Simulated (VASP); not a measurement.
# WSeS (v_r1.b) in VASP: single point with PBEsol+D3(BJ)

Aim: the single point of WSeS (v_r1.b) with PBEsol+D3(BJ).

Program: VASP 6.6.1. These are calculated values, not measurements. Logs are shortened: lines on timing, memory, paths and dates and some standing lists are left out, and cuts for length are marked.

### 1 The cell of the first run

The cell holds a slab with vacuum, 3 atoms: a = 3.152 Å, b = 3.152 Å, c = 24.540 Å, α = 90.00°, β = 90.00°, γ = 120.00°.

### 2 Single point, PBEsol+D3(BJ)

INCAR reads:

```
SYSTEM = WSeS
PREC = Accurate
ENCUT = 400
EDIFF = 1E-6
ISMEAR = 0
SIGMA = 0.04
LREAL = .False.
LASPH = .True.
NELM = 120
ALGO = Normal
ISIF = 2
LWAVE = .False.
LCHARG = .True.
LDIPOL = .True.
IDIPOL = 3
DIPOL = 0.5 0.5 0.618
GGA = PS
IVDW = 12
LELF = .True.
LVHAR = .True.
LVACPOTAV = .True.
NBANDS = 20
GGA_COMPAT = .False.
NELMDL = -8
```

KPOINTS reads:

```
regular mesh
0
Gamma
  12 12 1
  0 0 0
```

POSCAR reads:

```
WSeS
1.0
    3.1524280129      0.0000000000      0.0000000000
   -1.5762140065      2.7300827428      0.0000000000
    0.0000000000      0.0000000000     24.5400000000
S W Se
1 1 1
Direct
    0.3333333333      0.6666666667      0.5530662572
    0.0000000000      0.0000000000      0.6160723981
    0.3333333333      0.6666666667      0.6863121277
```

Potentials or basis: VASP PAW PBE potentials, release 64 (S, W_sv, Se).

Launch:

```sh
> cat potpaw_PBE.64/S/POTCAR potpaw_PBE.64/W_sv/POTCAR potpaw_PBE.64/Se/POTCAR > POTCAR
> mpirun -np 1 vasp_std > vasp.out
```

OUTCAR:

```text
SYSTEM = WSeS
   PREC = Accurate
   ENCUT = 400
   EDIFF = 1E-6
   ISMEAR = 0
   LREAL = .False.
   LASPH = .True.
   NELM = 120
   ISIF = 2
   GGA = PS
   IVDW = 12
   NELMDL = -8
 IVDW          = 12

 ion  position               nearest neighbor table
   1  0.333  0.667  0.553-   2 2.39   2 2.39   2 2.39
   2  0.000  0.000  0.616-   1 2.39   1 2.39   1 2.39   3 2.51   3 2.51   3 2.51
   3  0.333  0.667  0.686-   2 2.51   2 2.51   2 2.51

  LATTYP: Found a hexagonal cell.
 ALAT       =     3.1524280129
 C/A-ratio  =     7.7844759340

  Lattice vectors:

 A1 = (   3.1524280129,   0.0000000000,   0.0000000000)
 A2 = (  -1.5762140065,   2.7300827428,   0.0000000000)
 A3 = (   0.0000000000,   0.0000000000,  24.5400000000)

Analysis of symmetry for initial positions (statically):
=====================================================================
 Subroutine PRICEL returns:
 Original cell was already a primitive cell.

 Routine SETGRP: Setting up the symmetry group for a
 hexagonal supercell.

 Subroutine GETGRP returns: Found  6 space group operations
 (whereof  6 operations were pure point group operations)
 out of a pool of 24 trial point group operations.

The static configuration has the point symmetry C_3v.

Analysis of symmetry for dynamics (positions and initial velocities):
=====================================================================
 Subroutine PRICEL returns:
 Original cell was already a primitive cell.

 Routine SETGRP: Setting up the symmetry group for a
 hexagonal supercell.

 Subroutine GETGRP returns: Found  6 space group operations
 (whereof  6 operations were pure point group operations)
 out of a pool of 24 trial point group operations.

The dynamic configuration has the point symmetry C_3v.

 Subroutine INISYM returns: Found  6 space group operations
 (whereof  6 operations are pure point group operations),
 and found     1 'primitive' translations

----------------------------------------------------------------------------------------

                                     Primitive cell

  volume of cell :     211.2008

  direct lattice vectors                    reciprocal lattice vectors
     3.152428013  0.000000000  0.000000000     0.317215808  0.183144632  0.000000000
    -1.576214007  2.730082743  0.000000000     0.000000000  0.366289265  0.000000000
     0.000000000  0.000000000 24.540000000     0.000000000  0.000000000  0.040749796

  length of vectors
     3.152428013  3.152428013 24.540000000     0.366289265  0.366289265  0.040749796
[... 81 lines left out ...]
   IBRION =     -1    ionic relax: 0-MD 1-quasi-New 2-CG
   NFREE  =      0    steps in history (QN), initial steepest desc. (CG)
   ISIF   =      2    stress and relaxation
   ISYM   =      2    0-nonsym 1-usesym 2-fastsym
   POTIM  = 0.5000    time-step for ionic-motion
   TEBEG  =    0.0;   TEEND  =   0.0 temperature during run
   PSTRESS=    0.0 pullay stress
   NELECT =      26.0000    total number of electrons
   NUPDOWN=      -1.0000    fix difference up-down
   EMIN   =  10.00;   EMAX   =-10.00  energy-range for DOS
   EFERMI =   0.00;   METHOD = LEGACY
   ISMEAR =     0;   SIGMA  =   0.04  broadening in eV -4-tet -1-fermi 0-gaus
   EFERMI_NEDOS =   21; number of points for ismear=-14 and -15
   IALGO  =     38    algorithm
   IMIX   =      4    mixing-type and parameters
     AMIX     =   0.40;   BMIX     =  1.00
     AMIX_MAG =   1.60;   BMIX_MAG =  1.00
  volume/ion in A,a.u.               =      70.40       475.08
  Fermi-wavevector in a.u.,A,eV,Ry     =   0.814393  1.538980  9.023876  0.663236
  Thomas-Fermi vector in A             =   1.924292
   LORBIT       =      0    0 simple, 1 ext, 2 COOP (PROOUT), +10 PAW based schemes
   GGA     = PS    functional components
   LHFCALC =     F    Hartree Fock is set to
   AEXX    =    0.0000 exact exchange contribution
   IVDW    =    12    specifies the selected vdW correction
   LEPSILON=     F    determine dielectric tensor
   LRPA    =     F    only Hartree local field effects (RPA)
 non-spin polarized calculation
 Gauss-broadening in eV      SIGMA  =   0.04
  energy-cutoff  :      400.00
  volume of cell :      211.20
 maximum number of plane-waves:      3862
 NGX is ok and might be reduce to    24
   NGX = 11   NGY = 11   NGZ = 81

 dipolmoment           0.000000      0.000000      0.000017 electrons x Angstroem

 number of electron      25.9999999 magnetization

 dipolmoment           0.000000      0.000000     -0.033044 electrons x Angstroem

 Free energy of the ion-electron system (eV)
  ---------------------------------------------------
  ext. energy  EPLUGINS =         0.00000000
  ---------------------------------------------------
  free energy    TOTEN  =       -24.18149750 eV

  energy without entropy =      -24.18149750  energy(sigma->0) =      -24.18149750

 E-fermi :  -1.9311     XC(G=0):  -3.3077

 val. band max:       -2.2634331693   @ k =   0.3333   0.3333   0.0000
 cond. band min:      -0.5092409743   @ k =   0.1667   0.1667   0.0000
 fundamental gap:      1.7541921950
 Fermi energy:        -1.9310649563

 k-point     1 :       0.0000    0.0000    0.0000
  band No.  band energies     occupation
      1     -76.0794      2.00000
      2     -40.3995      2.00000
      3     -40.1611      2.00000
      4     -40.1611      2.00000
      5     -17.3738      2.00000
      6     -15.7955      2.00000
[... 426 lines left out ...]
     19       4.8154      0.00000
     20       6.9302      0.00000

------------------------ aborting loop because EDIFF is reached ----------------------------------------

 Edisp (eV)   -0.83187

 E8    (eV) :    -0.5710

  FORCE on cell =-STRESS in cart. coord.  units (eV):
  Direction    XX          YY          ZZ          XY          YZ          ZX
  --------------------------------------------------------------------------------------
  -------------------------------------------------------------------------------------
  Total       1.03674     1.03674     0.29832    -0.00000    -0.00000     0.00000
  in kB       7.86477     7.86477     2.26307    -0.00000    -0.00000     0.00000
  external pressure =        6.00 kB  Pullay stress =        0.00 kB

 VOLUME and BASIS-vectors are now :
 -----------------------------------------------------------------------------
  energy-cutoff  :      400.00
  volume of cell :      211.20
      direct lattice vectors                 reciprocal lattice vectors
     3.152428013  0.000000000  0.000000000     0.317215808  0.183144632  0.000000000
    -1.576214007  2.730082743  0.000000000     0.000000000  0.366289265  0.000000000
     0.000000000  0.000000000 24.540000000     0.000000000  0.000000000  0.040749796

 POSITION                                       TOTAL-FORCE (eV/Angst)
 -----------------------------------------------------------------------------------
     -0.00000      1.82006     13.57225         0.000000     -0.000000     -0.117357
      0.00000      0.00000     15.11842         0.000000     -0.000000      0.032098
     -0.00000      1.82006     16.84210        -0.000000      0.000000      0.085258
 -----------------------------------------------------------------------------------
    total drift:                                0.000000      0.000000     -0.000243

  FREE ENERGIE OF THE ION-ELECTRON SYSTEM (eV)
  ---------------------------------------------------
  free  energy   TOTEN  =       -25.0133660678 eV

  energy  without entropy=      -25.0133660678  energy(sigma->0) =      -25.01336607

 vacuum level on the upper side and lower side of the slab         2.781         3.476
```

OSZICAR:

```text
N       E                     dE             d eps       ncg     rms          rms(c)
DAV:   1     0.162126548850E+03    0.16213E+03   -0.12044E+04   912   0.835E+02
DAV:   2    -0.113537880765E+02   -0.17348E+03   -0.17013E+03  1060   0.219E+02
DAV:   3    -0.250791769140E+02   -0.13725E+02   -0.13647E+02  1036   0.613E+01
[... 19 lines left out ...]
DAV:  23    -0.241814851254E+02   -0.67016E-05   -0.12668E-07   724   0.215E-03    0.198E-03
DAV:  24    -0.241814933573E+02   -0.82318E-05   -0.18526E-07   712   0.135E-03    0.582E-04
DAV:  25    -0.241814959110E+02   -0.25537E-05   -0.49226E-08   688   0.621E-04    0.127E-04
DAV:  26    -0.241814973404E+02   -0.14294E-05   -0.45214E-08   640   0.486E-04    0.181E-04
DAV:  27    -0.241814974997E+02   -0.15937E-06   -0.26400E-09   584   0.173E-04
   1 F= -.25013366E+02 E0= -.25013366E+02  d E =-.324493E-33
```

Wall time 2.3 min (1 thread of Intel Xeon 6975P-C, shared host); peak memory 0.33 GiB.

Results:

- Free energy: -25.0134 eV
- Largest force: 0.117 eV/Å
- Band gap on the k mesh: 1.75 eV, indirect (least direct gap 2.08 eV)
- Dispersion energy per atom: -0.277 eV

Forces on the atoms (eV/Å):
```
S    0.000  0.000 -0.117
W    0.000  0.000  0.032
Se   0.000  0.000  0.085
```

Levels at points of the mesh, in eV from the valence-band top:
```tsv
k point	band 10	band 11	band 12	band 13	band 14	band 15	band 16	band 17
(0.00, 0.00, 0.00)	-2.51	-1.07	-1.07	-0.34	3.18	3.18	3.47	3.47
(0.50, 0.00, 0.00)	-3.20	-2.32	-0.99	-0.78	3.05	3.15	4.01	4.83
```

Caveat: the PAW data sets were made with another functional, which shifts forces and pressure a little; spin-orbit coupling is left out, which moves the levels of the heavy elements.
